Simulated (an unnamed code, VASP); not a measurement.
# Two plane-wave programs on SnSe2

File POSCAR:

```
SnSe2
1.0
    3.7599180831      0.0000000000      0.0000000000
   -1.8799590415      3.2561845761      0.0000000000
    0.0000000000      0.0000000000     30.5319178408
Sn Se
1 2
Direct
    0.3333333333      0.6666666667      0.2947734907
    0.6666666667      0.3333333333      0.3505999524
    0.6666666667      0.3333333333      0.2389470291
```

Contents of INCAR.step1:

```
PREC = Accurate
ENCUT = 520
ISMEAR = -1
SIGMA = 0.02
LREAL = F
LASPH = T
NELM = 80
LDIPOL = T
IDIPOL = 3
DIPOL = 0.5 0.5 0.295
NBANDS = 20
GGA = PE
ALGO = Normal
EDIFF = 1E-4
LWAVE = T
LCHARG = F
```

Contents of INCAR.step2:

```
PREC = Accurate
ENCUT = 520
EDIFF = 1E-7
ISMEAR = -1
SIGMA = 0.02
LREAL = F
LASPH = T
NELM = 80
ALGO = Normal
ISIF = 2
LWAVE = F
LCHARG = F
LDIPOL = T
IDIPOL = 3
DIPOL = 0.5 0.5 0.295
METAGGA = R2SCAN
LMIXTAU = T
NBANDS = 20
ISTART = 1
```

File KPOINTS:

```
Automatic mesh
0
Gamma
  12 12 1
```

Input for the unnamed code:

```yaml
crystal:
  lattice:
    - [3.7599180831, 0.0, 0.0]
    - [-1.8799590415, 3.2561845761, 0.0]
    - [0.0, 0.0, 30.5319178408]
  atoms:
    - { symbol: Sn, position: [0.3333333333, 0.6666666667, 0.2947734907] }
    - { symbol: Se, position: [0.6666666667, 0.3333333333, 0.3505999524] }
    - { symbol: Se, position: [0.6666666667, 0.3333333333, 0.2389470291] }
  periodic: [true, true, false]
kpoints:
  mp_grid: { grid: [12, 12, 1] }
  band_path:
    path:
      - [0.0, 0.0, 0.0]
      - [0.5, 0.0, 0.0]
      - [0.3333333333, 0.3333333333, 0.0]
      - [0.0, 0.5, 0.0]
    npoints: 1
hamiltonian:
  xc: r2scan
scf:
  occupations: { method: fermi_dirac, width: 0.02 }
  n_extra_bands: 4
output:
  forces: true
  stress: true
  eigenvalues: true
  write_density: true
  write_potential: true
  elf: true
  volumetric_format: npy
```

Alike in both runs: task single point; functional r2SCAN; k mesh 12 × 12 × 1; occupations fermi-dirac, width 0.02 eV; no spin polarisation.

```csv
,VASP,unnamed code
version,VASP 6.6.1,unnamed code
potentials or method,"VASP PAW PBE potentials, release 64 (Sn_d, Se)","plane waves, PAW"
plane-wave cutoff (eV),520,500
valence electrons in the cell,26,46
```

The unnamed code gave:

| Item | Value |
| --- | --- |
| rms of the force components (eV/Å) | 0.000 |

Question: Estimate VASP's values.

Answer: rms of the force components (eV/Å): 0.006.

VASP's potentials were made for PBE, not for r2SCAN. Atom by atom the forces differ by 0.006 eV/Å (rms over components). With one functional, cell and mesh, what is left measures potentials, basis and numerics. VASP's potentials hold 26 valence electrons a cell and the unnamed code's 46, so a difference there can come from the potentials and not from the codes. The unnamed code's warnings: xc potential rough in thin density.

Run times:

|  | unnamed code | VASP |
| --- | --- | --- |
| wall time | 19 s | not given |
| run on | 2 threads | 1 core |
| processor | AMD EPYC 7R13 (Zen 3) | AMD EPYC 7R13 |
| launch command | `dft run input.yaml --threads 2 --pin off --max-ram 20275MiB --backend cpu --events-out ev --progress --plain --runs-dir out` | `mpirun -np 1 vasp_std > vasp.out` |

Each run was timed once on a host shared with other jobs, which can slow it. A run may also have computed things that aren't shown. The unnamed code was a development build.
